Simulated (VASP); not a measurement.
# TiTe (Fm-3m) in VASP: further runs, part 2 of 3

VASP 6.6.1. The steps go on from the part before.

## 3. Single point, PBE+U, collinear spin

The input, INCAR:

```
PREC     = Accurate       # precision mode
ENCUT    = 500            # plane-wave cutoff, eV
EDIFF    = 1E-6           # SCF threshold, eV
ISMEAR   = 0              # smearing method
SIGMA    = 0.05           # smearing width, eV
LREAL    = False          # projectors in reciprocal space
LASPH    = True           # aspherical terms in the spheres
NELM     = 200            # most SCF steps
ALGO     = Normal         # electronic algorithm
ISIF     = 2              # what is computed and relaxed
LWAVE    = False          # write WAVECAR
LCHARG   = False          # write CHGCAR
ISPIN    = 2              # spin polarisation
MAGMOM   = 1.95 -0.03     # initial moments
LORBIT   = 11             # projections on sites
LMAXMIX  = 4              # l up to which the mixer works
LDAU     = True           # DFT+U
LDAUTYPE = 1            
LDAUL    = 2 -1           # shell
LDAUU    = 8 0            # U, eV
LDAUJ    = 0.5 0        
LDAUPRINT= 1            
GGA      = PE             # functional
NBANDS   = 20             # bands
GGA_COMPAT= False
```

The input, KPOINTS:

```
regular mesh
0
Gamma
  5 5 5
```

The input, POSCAR:

```
TiTe
1.0
    0.0000000000      3.0500668100      3.0500668100
    3.0500668100      0.0000000000      3.0500668100
    3.0500668100      3.0500668100      0.0000000000
Ti Te
1 1
Direct
    0.5000000000      0.5000000000      0.5000000000
    0.0000000000      0.0000000000      0.0000000000
```

Potentials or basis: VASP PAW PBE potentials, release 64 (Ti_sv, Te).

Launch:

```sh
> cat potpaw_PBE.64/Ti_sv/POTCAR potpaw_PBE.64/Te/POTCAR > POTCAR
> mpirun -np 1 vasp_std > vasp.out
```

OUTCAR:

```text
PREC = Accurate
   ENCUT = 500
   EDIFF = 1E-6
   ISMEAR = 0
   LREAL = False
   LASPH = True
   NELM = 200
   ISIF = 2
   ISPIN = 2
   LORBIT = 11
   GGA = PE

 ion  position               nearest neighbor table
   1  0.500  0.500  0.500-   2 3.05   2 3.05   2 3.05   2 3.05   2 3.05   2 3.05
   2  0.000  0.000  0.000-   1 3.05   1 3.05   1 3.05   1 3.05   1 3.05   1 3.05

  LATTYP: Found a face centered cubic cell.
 ALAT       =     6.1001336200

  Lattice vectors:

 A1 = (   0.0000000000,   3.0500668100,   3.0500668100)
 A2 = (   3.0500668100,   0.0000000000,   3.0500668100)
 A3 = (   3.0500668100,   3.0500668100,   0.0000000000)

[... 692 lines left out ...]
 VOLUME and BASIS-vectors are now :
 -----------------------------------------------------------------------------
  energy-cutoff  :      500.00
  volume of cell :       56.75
      direct lattice vectors                 reciprocal lattice vectors
     0.000000000  3.050066810  3.050066810    -0.163930835  0.163930835  0.163930835
     3.050066810  0.000000000  3.050066810     0.163930835 -0.163930835  0.163930835
     3.050066810  3.050066810  0.000000000     0.163930835  0.163930835 -0.163930835

 POSITION                                       TOTAL-FORCE (eV/Angst)
 -----------------------------------------------------------------------------------
      3.05007      3.05007      3.05007        -0.000000      0.000000     -0.000000
      0.00000      0.00000      0.00000         0.000000     -0.000000      0.000000
 -----------------------------------------------------------------------------------
    total drift:                                0.000000     -0.000000      0.000000

  FREE ENERGIE OF THE ION-ELECTRON SYSTEM (eV)
  ---------------------------------------------------
  free  energy   TOTEN  =        -7.5132916401 eV

  energy  without entropy=       -7.5050385711  energy(sigma->0) =       -7.50916511

 total charge

# of ion       s       p       d       tot
------------------------------------------
    1        2.119   6.023   1.887  10.028
    2        1.339   2.116   0.017   3.472
--------------------------------------------------
tot          3.458   8.139   1.904  13.500

 magnetization (x)

# of ion       s       p       d       tot
------------------------------------------
    1        0.025   0.007   1.688   1.720
    2       -0.004  -0.108   0.009  -0.102
--------------------------------------------------
tot          0.021  -0.101   1.698   1.618
```

OSZICAR:

```text
N       E                     dE             d eps       ncg     rms          rms(c)
DAV:   1     0.146857580825E+03    0.14686E+03   -0.79100E+03   800   0.812E+02
DAV:   2     0.585071344270E+01   -0.14101E+03   -0.13506E+03   820   0.255E+02
DAV:   3    -0.787683019062E+01   -0.13728E+02   -0.13388E+02  1396   0.655E+01
DAV:   4    -0.853513939409E+01   -0.65831E+00   -0.64784E+00   976   0.126E+01
DAV:   5    -0.856090062432E+01   -0.25761E-01   -0.25757E-01  1092   0.234E+00    0.141E+01
DAV:   6    -0.598783029696E+01    0.25731E+01   -0.14423E+01   920   0.265E+01    0.887E+00
DAV:   7    -0.713552406111E+01   -0.11477E+01   -0.28455E+00   884   0.102E+01    0.399E+00
DAV:   8    -0.734544161709E+01   -0.20992E+00   -0.35976E-01   944   0.520E+00    0.213E+00
DAV:   9    -0.744319257969E+01   -0.97751E-01   -0.86771E-02   948   0.269E+00    0.104E+00
DAV:  10    -0.750242423699E+01   -0.59232E-01   -0.51001E-02   912   0.122E+00    0.451E-01
DAV:  11    -0.751159654392E+01   -0.91723E-02   -0.51248E-03   908   0.531E-01    0.235E-01
DAV:  12    -0.751290529507E+01   -0.13088E-02   -0.95764E-04   932   0.301E-01    0.953E-02
DAV:  13    -0.751328209206E+01   -0.37680E-03   -0.50043E-04   976   0.187E-01    0.284E-02
DAV:  14    -0.751329108170E+01   -0.89896E-05   -0.60389E-05   984   0.452E-02    0.133E-02
DAV:  15    -0.751329164006E+01   -0.55836E-06   -0.47758E-06   920   0.162E-02
   1 F= -.75132916E+01 E0= -.75091651E+01  d E =-.825307E-02  mag=     2.0000
```

It took 13 s on 1 thread of Intel Xeon 6975P-C (Granite Rapids), shared host; peak memory 0.2 GiB.

What came out:

```
Free energy                                           : -7.5133 eV
Pressure                                              : -1.3 GPa
Band gap on the k mesh                                : zero (filled and empty bands overlap)
Net moment                                            : 2.00 μB per cell
Site moments                                          : Ti +1.72; Te -0.10 μB
Valence electrons inside the program's atomic spheres : Ti 10.03; Te 3.47
```

Eigenvalues of the final occupation matrices:
| site | spin | trace | eigenvalues |
| --- | --- | --- | --- |
| site 1 d | 1 | 1.80 | 0.05 0.05 0.57 0.57 0.57 |
| site 1 d | 2 | 0.10 | 0.01 0.01 0.01 0.04 0.04 |

Caveat: spin-orbit coupling is left out, which moves the levels of the heavy elements; the U is typed as a test and isn't derived for this compound.

## 4. Single point, PBE+U, collinear spin

The input, INCAR:

```
SYSTEM = TiTe
PREC     = Accurate       ! precision mode
ENCUT    = 500            ! plane-wave cutoff, eV
EDIFF    = 1E-6           ! SCF threshold, eV
ISMEAR   = 0              ! smearing method
SIGMA    = 0.05           ! smearing width, eV
LREAL    = .FALSE.        ! projectors in reciprocal space
LASPH    = .TRUE.         ! aspherical terms in the spheres
NELM     = 200            ! most SCF steps
ALGO     = Normal         ! electronic algorithm
ISIF     = 2              ! what is computed and relaxed
LWAVE    = .FALSE.        ! write WAVECAR
LCHARG   = .TRUE.         ! write CHGCAR
ISPIN    = 2              ! spin polarisation
MAGMOM   = 1.97 -0.01     ! initial moments
LORBIT   = 11             ! projections on sites
LMAXMIX  = 4              ! l up to which the mixer works
LDAU     = .TRUE.         ! DFT+U
LDAUTYPE = 1            
LDAUL    = 2 -1           ! shell
LDAUU    = 8 0            ! U, eV
LDAUJ    = 0.5 0        
LDAUPRINT= 1            
GGA      = PE             ! functional
LELF     = .TRUE.         ! ELF
LVHAR    = .TRUE.       
NBANDS   = 20             ! bands
GGA_COMPAT= .FALSE.
```

The input, KPOINTS:

```
Automatic mesh
0
G
  5 5 5
  0 0 0
```

POSCAR is that of step 3.

Launch:

```sh
> cat potpaw_PBE.64/Ti_sv/POTCAR potpaw_PBE.64/Te/POTCAR > POTCAR
> mpirun -np 1 vasp_std > vasp.out
```

Run time: 12 s. Hardware: 1 thread of Intel Xeon 6975P-C (Granite Rapids), shared host; peak memory 0.2 GiB.

The run converged. Its results:

* Free energy: -7.5133 eV
* Pressure: -1.3 GPa
* Band gap on the k mesh: zero (filled and empty bands overlap)
* Net moment: 2.00 μB per cell
* Site moments: Ti +1.72; Te -0.10 μB
* Valence electrons inside the program's atomic spheres: Ti 10.03; Te 3.47

Levels at points of the mesh, in eV from the Fermi level:
Spin up:
```tsv
k point	band 7	band 8	band 9	band 10	band 11	band 12	band 13	band 14
(0.00, 0.00, 0.00)	-0.80	-0.80	-0.39	-0.39	-0.39	2.16	2.84	2.84
```
Spin down:
```
           k point  band 5  band 6  band 7  band 8  band 9  band 10  band 11  band 12
(0.00, 0.00, 0.00)  -11.49   -0.48   -0.48   -0.48    2.86     3.34     3.34     3.46
```

Eigenvalues of the final occupation matrices:
```tsv
site	spin	trace	eigenvalues
site 1 d	1	1.80	0.05 0.05 0.57 0.57 0.57
site 1 d	2	0.10	0.01 0.01 0.01 0.04 0.04
```

Caveat: spin-orbit coupling is left out, which moves the levels of the heavy elements; the U is typed as a test and isn't derived for this compound.

(Part 2 of 3 ends here.)
